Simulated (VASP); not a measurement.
Set up this calculation in VASP 6.6.1, as the native input.

- Task: single point
- Functional: PBE
- Potentials or basis: VASP PAW PBE potentials, release 64 (Hf_pv, O)
- Cutoff: 600 eV
- k mesh: 2 × 2 × 4
- Occupations: gaussian, width 0.01 eV
- Spin: no spin polarisation
- Dipole correction: no
- Further INCAR settings: LREAL = Auto; ALGO = Normal; EDIFF = 1e-06; NBANDS = 206

The structure of HfO2 lies in POSCAR:

```
HfO2
1.0
   10.1883500000      0.0000000000      0.0000000000
    0.0000000000     10.3012900000      0.0000000000
   -0.8761690000      0.0000000000      5.2029530000
Hf O
16 32
Direct
    0.1384400000      0.2338860000      0.7008460000
    0.3658280000      0.4780260000      0.7901100000
    0.3693900000      0.2715790000      0.2917680000
    0.1409320000      0.0253430000      0.2076730000
    0.1393550000      0.7278200000      0.7113890000
    0.3640030000      0.9830920000      0.7903470000
    0.3596070000      0.7686200000      0.2846150000
    0.1378920000      0.5179160000      0.2160080000
    0.6362380000      0.2354270000      0.7094960000
    0.8610860000      0.4781470000      0.7905780000
    0.8612390000      0.2675540000      0.3076980000
    0.6305650000      0.0069660000      0.2069760000
    0.6383260000      0.7323090000      0.7170180000
    0.8612700000      0.9784700000      0.7917480000
    0.8574780000      0.7735650000      0.3024960000
    0.6387500000      0.5200460000      0.2059370000
    0.2263070000      0.3674820000      0.9757970000
    0.2742810000      0.1160900000      0.5099860000
    0.2696140000      0.1278100000      0.0201150000
    0.2227410000      0.3790050000      0.4684530000
    0.0338690000      0.1663040000      0.3519470000
    0.4624970000      0.4138270000      0.1384700000
    0.4638420000      0.3260910000      0.6429860000
    0.0385050000      0.0760720000      0.8523070000
    0.2166600000      0.8670160000      0.9713520000
    0.2677840000      0.6286500000      0.5031640000
    0.2748890000      0.6266980000      0.0339760000
    0.2162040000      0.8828990000      0.4730330000
    0.0335710000      0.6627740000      0.3511090000
    0.4613530000      0.9150730000      0.1564260000
    0.4730440000      0.8252810000      0.6653090000
    0.0379030000      0.5827430000      0.8485650000
    0.7234240000      0.3727090000      0.9770280000
    0.7754190000      0.1225540000      0.5287640000
    0.7742420000      0.1272890000      0.0361330000
    0.7260800000      0.3749100000      0.4961960000
    0.5372270000      0.1630920000      0.3373500000
    0.9669910000      0.4121480000      0.1457300000
    0.9607310000      0.3326550000      0.6621440000
    0.5324780000      0.0789920000      0.8513240000
    0.7209340000      0.8681410000      0.9755390000
    0.7726960000      0.6195650000      0.5094640000
    0.7773750000      0.6289280000      0.0126850000
    0.7149760000      0.8787070000      0.4869470000
    0.5313000000      0.6635040000      0.3419440000
    0.9683840000      0.9118230000      0.1612210000
    0.9646300000      0.8382110000      0.6539940000
    0.5332720000      0.5788810000      0.8410430000
```

The input as run:

INCAR

```
PREC = Accurate
ENCUT = 600
EDIFF = 1E-6
ISMEAR = 0
SIGMA = 0.01
LREAL = Auto
LASPH = T
NELM = 120
ALGO = Normal
ISIF = 2
LWAVE = F
LCHARG = F
GGA = PE
NBANDS = 206
GGA_COMPAT = F
KPAR = 4
```

KPOINTS

```
Automatic mesh
0
Gamma
  2 2 4
```

Potentials or basis: VASP PAW PBE potentials, release 64 (Hf_pv, O).

Run with:

```console
$ cat potpaw_PBE.64/Hf_pv/POTCAR potpaw_PBE.64/O/POTCAR > POTCAR
$ mpirun -np 4 vasp_std > vasp.out
```

It gave:

The pressure is 7.4 GPa. The largest force is 3.159 eV/Å and the band gap on the k mesh is 3.77 eV.

Caveat: the cell stands under pressure; spin-orbit coupling is left out, which moves the levels of the heavy elements; forces of over 1 eV/Å act on the atoms, so gaps and moduli don't describe the material at rest.

Wall time 9.5 min on 4 MPI ranks on Intel(R) Xeon(R) 6975P-C (Granite Rapids), on a shared host, peak memory 1.3 GiB a rank.
